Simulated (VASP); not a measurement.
# TeWSe in VASP: single point with PBEsol+D3(BJ)

Aim: the single point of TeWSe with PBEsol+D3(BJ).

Program: VASP 6.6.1. These are calculated values, not measurements. Logs are shortened: lines on timing, memory, paths and dates and some standing lists are left out, and cuts for length are marked.

### 1 The cell of the first run

The cell holds a slab with vacuum, 3 atoms: a = 3.305 Å, b = 3.305 Å, c = 26.280 Å, α = 90.00°, β = 90.00°, γ = 120.00°.

### 2 Single point, PBEsol+D3(BJ)

INCAR reads:

```
SYSTEM = TeWSe
ALGO = Normal
DIPOL = 0.5 0.5 0.362
EDIFF = 1E-6
ENCUT = 400
GGA = PS
GGA_COMPAT = .FALSE.
IDIPOL = 3
ISIF = 2
ISMEAR = 0
IVDW = 12
LASPH = .TRUE.
LCHARG = .FALSE.
LDIPOL = .TRUE.
LREAL = .FALSE.
LWAVE = .FALSE.
NBANDS = 20
NELM = 120
NELMDL = -8
PREC = Accurate
SIGMA = 0.04
```

KPOINTS reads:

```
k-points
0
G
  12 12 1
  0 0 0
```

POSCAR reads:

```
TeWSe
1.0
    3.3046189621      0.0000000000      0.0000000000
   -1.6523094811      2.8618839710      0.0000000000
    0.0000000000      0.0000000000     26.2800000000
Se W Te
1 1 1
Direct
    0.6666666667      0.3333333333      0.2961924495
    0.3333333333      0.6666666667      0.3587390472
    0.6666666667      0.3333333333      0.4306226293
```

Potentials or basis: VASP PAW PBE potentials, release 64 (Se, W_sv, Te).

Launch:

```console
cat potpaw_PBE.64/Se/POTCAR potpaw_PBE.64/W_sv/POTCAR potpaw_PBE.64/Te/POTCAR > POTCAR
mpirun -np 1 vasp_std > vasp.out
```

OUTCAR:

```text
SYSTEM = TeWSe
   EDIFF = 1E-6
   ENCUT = 400
   GGA = PS
   ISIF = 2
   ISMEAR = 0
   IVDW = 12
   LASPH = .TRUE.
   LREAL = .FALSE.
   NELM = 120
   NELMDL = -8
   PREC = Accurate
 IVDW          = 12

 ion  position               nearest neighbor table
   1  0.667  0.333  0.296-   2 2.52   2 2.52   2 2.52
   2  0.333  0.667  0.359-   1 2.52   1 2.52   1 2.52   3 2.68   3 2.68   3 2.68
   3  0.667  0.333  0.431-   2 2.68   2 2.68   2 2.68

  LATTYP: Found a hexagonal cell.
 ALAT       =     3.3046189621
 C/A-ratio  =     7.9525053573

  Lattice vectors:

 A1 = (   3.3046189621,   0.0000000000,   0.0000000000)
 A2 = (  -1.6523094811,   2.8618839710,   0.0000000000)
 A3 = (   0.0000000000,   0.0000000000,  26.2800000000)

Analysis of symmetry for initial positions (statically):
=====================================================================
 Subroutine PRICEL returns:
 Original cell was already a primitive cell.

 Routine SETGRP: Setting up the symmetry group for a
 hexagonal supercell.

 Subroutine GETGRP returns: Found  6 space group operations
 (whereof  6 operations were pure point group operations)
 out of a pool of 24 trial point group operations.

The static configuration has the point symmetry C_3v.

Analysis of symmetry for dynamics (positions and initial velocities):
=====================================================================
 Subroutine PRICEL returns:
 Original cell was already a primitive cell.

 Routine SETGRP: Setting up the symmetry group for a
 hexagonal supercell.

 Subroutine GETGRP returns: Found  6 space group operations
 (whereof  6 operations were pure point group operations)
 out of a pool of 24 trial point group operations.

The dynamic configuration has the point symmetry C_3v.

 Subroutine INISYM returns: Found  6 space group operations
 (whereof  6 operations are pure point group operations),
 and found     1 'primitive' translations

----------------------------------------------------------------------------------------

                                     Primitive cell

  volume of cell :     248.5414

  direct lattice vectors                    reciprocal lattice vectors
     3.304618962  0.000000000  0.000000000     0.302606749  0.174710088  0.000000000
    -1.652309481  2.861883971  0.000000000     0.000000000  0.349420176  0.000000000
     0.000000000  0.000000000 26.280000000     0.000000000  0.000000000  0.038051750

  length of vectors
     3.304618962  3.304618962 26.280000000     0.349420176  0.349420176  0.038051750

  position of ions in fractional coordinates (direct lattice)
     0.666666667  0.333333333  0.296192449
     0.333333333  0.666666667  0.358739047
     0.666666667  0.333333333  0.430622629

  ion indices of the primitive-cell ions
   primitive index   ion index
                 1           1
                 2           2
                 3           3

----------------------------------------------------------------------------------------

 KPOINTS: k-points

Automatic generation of k-mesh.
 Grid dimensions read from file:
 generate k-points for:   12   12    1

 Generating k-lattice:

  Cartesian coordinates                     Fractional coordinates (reciprocal lattice)
     0.025217229  0.014559174  0.000000000     0.083333333  0.000000000  0.000000000
     0.000000000  0.029118348  0.000000000     0.000000000  0.083333333  0.000000000
     0.000000000  0.000000000  0.038051750     0.000000000  0.000000000  1.000000000

  Length of vectors
     0.029118348  0.029118348  0.038051750

  Shift w.r.t. Gamma in fractional coordinates (k-lattice)
     0.000000000  0.000000000  0.000000000

 Subroutine IBZKPT returns following result:
 ===========================================

 Found     19 irreducible k-points:

 Following reciprocal coordinates:
            Coordinates               Weight
  0.000000  0.000000  0.000000      1.000000
  0.083333 -0.000000  0.000000      6.000000
  0.166667  0.000000  0.000000      6.000000
  0.250000  0.000000  0.000000      6.000000
  0.333333  0.000000  0.000000      6.000000
  0.416667 -0.000000  0.000000      6.000000
[... 11 lines left out ...]
  0.333333  0.250000  0.000000     12.000000
  0.333333  0.333333  0.000000      2.000000
   k-points           NKPTS =     19   k-points in BZ     NKDIM =     19   number of bands    NBANDS=     20
   number of dos      NEDOS =    301   number of ions     NIONS =      3
   total plane-waves  NPLWV = 103680
   dimension x,y,z NGX =    24 NGY =   24 NGZ =  180
   dimension x,y,z NGXF=    48 NGYF=   48 NGZF=  360
   ions per type =               1   1   1
   NGX,Y,Z   is equivalent  to a cutoff of  12.07, 12.07, 11.39 a.u.
   NGXF,Y,Z  is equivalent  to a cutoff of  24.15, 24.15, 22.77 a.u.
 SYSTEM =  TeWSe
   PREC   = accura    normal or accurate (medium, high low for compatibility)
   ISTART =      0    job   : 0-new  1-cont  2-samecut
   ICHARG =      2    charge: 1-file 2-atom 10-const
   ISPIN  =      1    spin polarized calculation?
   LNONCOLLINEAR =      F non collinear calculations
   LSORBIT =      F    spin-orbit coupling
   LASPH  =      T    aspherical Exc in radial PAW
   ENCUT  =  400.0 eV  29.40 Ry    5.42 a.u.   5.39  5.39 42.86*2*pi/ulx,y,z
   NELM   =    120;   NELMIN=  2; NELMDL= -8     # of ELM steps
   EDIFF  = 0.1E-05   stopping-criterion for ELM
   LREAL  =      F    real-space projection
[... 7 lines left out ...]
   TEBEG  =    0.0;   TEEND  =   0.0 temperature during run
   PSTRESS=    0.0 pullay stress
   NELECT =      26.0000    total number of electrons
   NUPDOWN=      -1.0000    fix difference up-down
   EMIN   =  10.00;   EMAX   =-10.00  energy-range for DOS
   EFERMI =   0.00;   METHOD = LEGACY
   ISMEAR =     0;   SIGMA  =   0.04  broadening in eV -4-tet -1-fermi 0-gaus
   EFERMI_NEDOS =   21; number of points for ismear=-14 and -15
   IALGO  =     38    algorithm
   IMIX   =      4    mixing-type and parameters
     AMIX     =   0.40;   BMIX     =  1.00
     AMIX_MAG =   1.60;   BMIX_MAG =  1.00
  volume/ion in A,a.u.               =      82.85       559.08
  Fermi-wavevector in a.u.,A,eV,Ry     =   0.771376  1.457690  8.095760  0.595022
  Thomas-Fermi vector in A             =   1.872781
   LORBIT       =      0    0 simple, 1 ext, 2 COOP (PROOUT), +10 PAW based schemes
   GGA     = PS    functional components
   LHFCALC =     F    Hartree Fock is set to
   AEXX    =    0.0000 exact exchange contribution
   IVDW    =    12    specifies the selected vdW correction
   LEPSILON=     F    determine dielectric tensor
   LRPA    =     F    only Hartree local field effects (RPA)
 non-spin polarized calculation
 Gauss-broadening in eV      SIGMA  =   0.04
  energy-cutoff  :      400.00
  volume of cell :      248.54
 maximum number of plane-waves:      4609
 NGX is ok and might be reduce to    24
   NGX = 11   NGY = 11   NGZ = 85

 dipolmoment           0.000000      0.000000      0.000004 electrons x Angstroem

 number of electron      25.9999996 magnetization

 dipolmoment           0.000000      0.000000     -0.035600 electrons x Angstroem

 Free energy of the ion-electron system (eV)
  ---------------------------------------------------
  ext. energy  EPLUGINS =         0.00000000
  ---------------------------------------------------
  free energy    TOTEN  =       -21.99995265 eV

  energy without entropy =      -21.99995265  energy(sigma->0) =      -21.99995265

 E-fermi :  -1.3839     XC(G=0):  -3.2546

 val. band max:       -1.7375596668   @ k =   0.3333   0.3333   0.0000
 cond. band min:      -0.2673960565   @ k =   0.1667   0.1667   0.0000
 fundamental gap:      1.4701636103
 Fermi energy:        -1.3838575708

 k-point     1 :       0.0000    0.0000    0.0000
  band No.  band energies     occupation
      1     -75.4459      2.00000
      2     -39.7600      2.00000
      3     -39.5690      2.00000
      4     -39.5690      2.00000
      5     -16.1172      2.00000
      6     -14.7004      2.00000
[... 12 lines left out ...]
     19       3.0945      0.00000
     20       3.2063      0.00000

 k-point     2 :       0.0833   -0.0000    0.0000
  band No.  band energies     occupation
      1     -75.4452      2.00000
      2     -39.7570      2.00000
      3     -39.5841      2.00000
      4     -39.5725      2.00000
      5     -16.0124      2.00000
      6     -14.6175      2.00000
[... 12 lines left out ...]
     19       3.3015      0.00000
     20       3.3379      0.00000

 k-point     3 :       0.1667    0.0000    0.0000
  band No.  band energies     occupation
      1     -75.4434      2.00000
      2     -39.7490      2.00000
      3     -39.6253      2.00000
      4     -39.5822      2.00000
      5     -15.7159      2.00000
      6     -14.3688      2.00000
[... 12 lines left out ...]
     19       3.6945      0.00000
     20       3.7277      0.00000

 k-point     4 :       0.2500    0.0000    0.0000
  band No.  band energies     occupation
      1     -75.4410      2.00000
      2     -39.7379      2.00000
      3     -39.6811      2.00000
      4     -39.5954      2.00000
      5     -15.2856      2.00000
      6     -13.9558      2.00000
[... 12 lines left out ...]
     19       4.2347      0.00000
     20       4.3431      0.00000

 k-point     5 :       0.3333    0.0000    0.0000
  band No.  band energies     occupation
      1     -75.4385      2.00000
      2     -39.7365      2.00000
      3     -39.7267      2.00000
      4     -39.6086      2.00000
      5     -14.8245      2.00000
      6     -13.3982      2.00000
[... 12 lines left out ...]
     19       4.3967      0.00000
     20       4.8770      0.00000
[... 238 lines left out ...]
      6     -12.3277      2.00000
[... 12 lines left out ...]
     19       5.5476      0.00000
     20       6.1191      0.00000

 k-point    17 :       0.2500    0.2500    0.0000
  band No.  band energies     occupation
      1     -75.4361      2.00000
      2     -39.7500      2.00000
      3     -39.7157      2.00000
      4     -39.6637      2.00000
      5     -14.3469      2.00000
      6     -12.6187      2.00000
[... 12 lines left out ...]
     19       5.3086      0.00000
     20       5.5659      0.00000

 k-point    18 :       0.3333    0.2500    0.0000
  band No.  band energies     occupation
      1     -75.4352      2.00000
      2     -39.7527      2.00000
      3     -39.7117      2.00000
      4     -39.6860      2.00000
      5     -14.1615      2.00000
      6     -12.2159      2.00000
[... 12 lines left out ...]
     19       4.9157      0.00000
     20       6.0955      0.00000

 k-point    19 :       0.3333    0.3333    0.0000
  band No.  band energies     occupation
      1     -75.4349      2.00000
      2     -39.7350      2.00000
      3     -39.7130      2.00000
      4     -39.7102      2.00000
      5     -14.0946      2.00000
      6     -12.0626      2.00000
[... 12 lines left out ...]
     19       4.3718      0.00000
     20       6.4585      0.00000

------------------------ aborting loop because EDIFF is reached ----------------------------------------

 vacuum level on the upper side and lower side of the slab       (xc-potential included)        -0.340         0.326

 Edisp (eV)   -1.00397

 E8    (eV) :    -0.7129

  FORCE on cell =-STRESS in cart. coord.  units (eV):
  Direction    XX          YY          ZZ          XY          YZ          ZX
  --------------------------------------------------------------------------------------
  -------------------------------------------------------------------------------------
  Total       1.21755     1.21755     0.39549    -0.00000    -0.00000     0.00000
  in kB       7.84871     7.84871     2.54948    -0.00000    -0.00000     0.00000
  external pressure =        6.08 kB  Pullay stress =        0.00 kB

 VOLUME and BASIS-vectors are now :
 -----------------------------------------------------------------------------
  energy-cutoff  :      400.00
  volume of cell :      248.54
      direct lattice vectors                 reciprocal lattice vectors
     3.304618962  0.000000000  0.000000000     0.302606749  0.174710088  0.000000000
    -1.652309481  2.861883971  0.000000000     0.000000000  0.349420176  0.000000000
     0.000000000  0.000000000 26.280000000     0.000000000  0.000000000  0.038051750

 POSITION                                       TOTAL-FORCE (eV/Angst)
 -----------------------------------------------------------------------------------
      1.65231      0.95396      7.78394        -0.000000      0.000000     -0.075962
     -0.00000      1.90792      9.42766         0.000000      0.000000     -0.080655
      1.65231      0.95396     11.31676        -0.000000     -0.000000      0.156618
 -----------------------------------------------------------------------------------
    total drift:                                0.000000     -0.000000     -0.000349

  FREE ENERGIE OF THE ION-ELECTRON SYSTEM (eV)
  ---------------------------------------------------
  free  energy   TOTEN  =       -23.0039233008 eV

  energy  without entropy=      -23.0039233008  energy(sigma->0) =      -23.00392330

 vacuum level on the upper side and lower side of the slab         2.864         3.545
```

It took 2.2 min on 1 thread of Intel Xeon 8481C, shared host; peak memory 0.36 GiB.

What came out:

```
Free energy                : -23.0039 eV
Largest force              : 0.157 eV/Å
Band gap on the k mesh     : 1.47 eV (least direct gap 1.80 eV)
Dispersion energy per atom : -0.335 eV
```

Forces in eV/Å, atoms in the order of the input:
```
Se   0.000  0.000 -0.076
W    0.000  0.000 -0.081
Te   0.000  0.000  0.157
```

Caveat: the PAW data sets were made with another functional, which shifts forces and pressure a little; spin-orbit coupling is left out, which moves the levels of the heavy elements.
